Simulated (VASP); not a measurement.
Al3B2As: relaxation of cell and atoms with PBE

Crystal: Al3B2As.

```
Al B As
1.0
     2.63502   -4.29059    0.00000
     2.63502    4.29059    0.00000
     0.00000    0.00000    3.95543
Al B As
3 2 1
Direct
  0.15586 0.84414 0.00000
  0.84414 0.15586 0.00000
  0.00000 0.00000 0.50000
  0.00000 0.50000 0.50000
  0.50000 0.00000 0.50000
  0.50000 0.50000 0.00000
```

The cell was generated, and may not be a known phase.

* Program: VASP 6.6.1
* Task: relaxation of cell and atoms
* Functional: PBE
* Potentials or basis: VASP PAW PBE potentials, release 64 (Al, B, As)
* Cutoff: 600 eV
* k mesh: 4 × 4 × 4
* Occupations: gaussian, width 0.1 eV
* Spin: no spin polarisation
* Dipole correction: no
* Further INCAR settings: ALGO = Normal; EDIFF = 1e-06; IBRION = 2; EDIFFG = -0.04; NSW = 90; ISIF = 3

| Property | Result |
| --- | --- |
| Relaxed volume | 14.27 Å³/atom |
| Relaxed cell | a = 6.653 Å, b = 6.653 Å, c = 3.705 Å, α = 90.00°, β = 90.00°, γ = 148.52° |
| Space group after relaxing (to 0.1 Å) | Cmmm (No. 65) |
| Energy gained by relaxing | 631.5 meV/atom |
| Ionic steps | 31 |
| Pressure after relaxing | -0.1 GPa |
| Largest force after relaxing | 0.017 eV/Å |
| Band gap on the k mesh | zero (bands 10 and 11 overlap by 2.16 eV) |

Forces on the atoms (eV/Å):
```
Al   0.000  0.017  0.000
Al   0.000 -0.017  0.000
Al   0.000  0.000  0.000
B    0.000  0.000  0.000
B    0.000  0.000  0.000
As   0.000  0.000  0.000
```

Stress tensor (GPa, compression positive):
```
-0.05  0.00  0.00
 0.00  0.13  0.00
 0.00  0.00 -0.27
```

The path:
```tsv
step	energy change (eV)	largest force (eV/Å)	pressure (GPa)	volume (Å³)
1	0.0000	2.8998	-2.12	89.44
2	-0.8922	1.3410	-3.84	86.78
3	-1.2633	0.4230	-1.07	83.22
4	-1.2737	0.0958	-2.11	83.87
5	-1.3842	0.1603	0.87	80.91
6	-1.3913	0.2466	5.58	77.62
7	-1.4119	0.1983	3.18	79.16
8	-1.4893	0.0198	2.10	80.05
9	-1.8433	0.0897	0.21	81.97
10	-2.4208	1.0993	0.73	84.19
11	-2.5278	2.5449	15.01	82.90
12	-2.9461	2.3682	4.33	84.47
13	-2.9473	2.2971	8.87	83.93
14	-2.9896	2.1476	8.15	84.82
15	-3.0274	1.9314	6.91	86.63
16	-3.0830	1.8464	5.96	87.04
17	-3.2217	1.6166	3.31	88.24
18	-3.3861	1.2043	-1.35	90.64
19	-3.3029	0.4106	-8.32	95.38
20	-3.4163	0.8999	-4.16	92.31
21	-3.4978	0.8606	-4.22	91.67
22	-3.6625	0.4457	-3.54	89.69
23	-3.7567	0.4432	-0.75	85.54
24	-3.7539	0.0869	-2.00	86.95
25	-3.7637	0.2360	-1.42	86.31
26	-3.7641	0.2683	-1.30	86.17
27	-3.7794	0.1745	-0.27	85.34
28	-3.7842	0.0692	0.78	84.59
29	-3.7874	0.0221	0.47	85.01
30	-3.7885	0.0265	0.16	85.43
31	-3.7891	0.0174	-0.06	85.65
```

Final structure:
```yaml
crystal:
  lattice:
    - [1.80502, -6.40344, 0.00000]
    - [1.80502, 6.40344, 0.00000]
    - [0.00000, 0.00000, 3.70495]
  atoms:
    - { symbol: Al, position: [0.16866, 0.83134, 0.00000] }
    - { symbol: Al, position: [0.83134, 0.16866, 0.00000] }
    - { symbol: Al, position: [0.00000, 0.00000, 0.50000] }
    - { symbol: B, position: [0.00000, 0.50000, 0.50000] }
    - { symbol: B, position: [0.50000, 0.00000, 0.50000] }
    - { symbol: As, position: [0.50000, 0.50000, 0.00000] }
```

Levels at points of the mesh, in eV from the Fermi level:
```csv
k point,band 8,band 9,band 10,band 11,band 12,band 13
"(0.00, 0.00, 0.00)",-1.68,-1.32,-1.29,-0.77,1.99,3.59
"(0.50, 0.00, 0.00)",-1.56,-0.77,-0.58,-0.13,1.43,1.66
"(0.50, 0.50, 0.00)",-2.65,-0.67,-0.59,-0.37,1.20,2.43
"(0.00, 0.00, 0.50)",-1.39,0.18,0.94,0.97,2.55,2.55
"(0.50, 0.00, 0.50)",-4.38,-2.34,-1.87,-1.22,-0.72,2.57
"(0.50, 0.50, 0.50)",-1.57,-1.26,-0.72,0.66,0.76,1.98
```

It took 5.9 min on 1 thread of Intel(R) Xeon(R) 6975P-C (Granite Rapids), on a shared host, peak memory 0.24 GiB.

Caveat: the k points lie up to 0.45 Å⁻¹ apart in the final cell, too coarse for converged energies and pressures of a metal; a cell axis changed by over 15 % at a fixed basis, so the end point is rough.
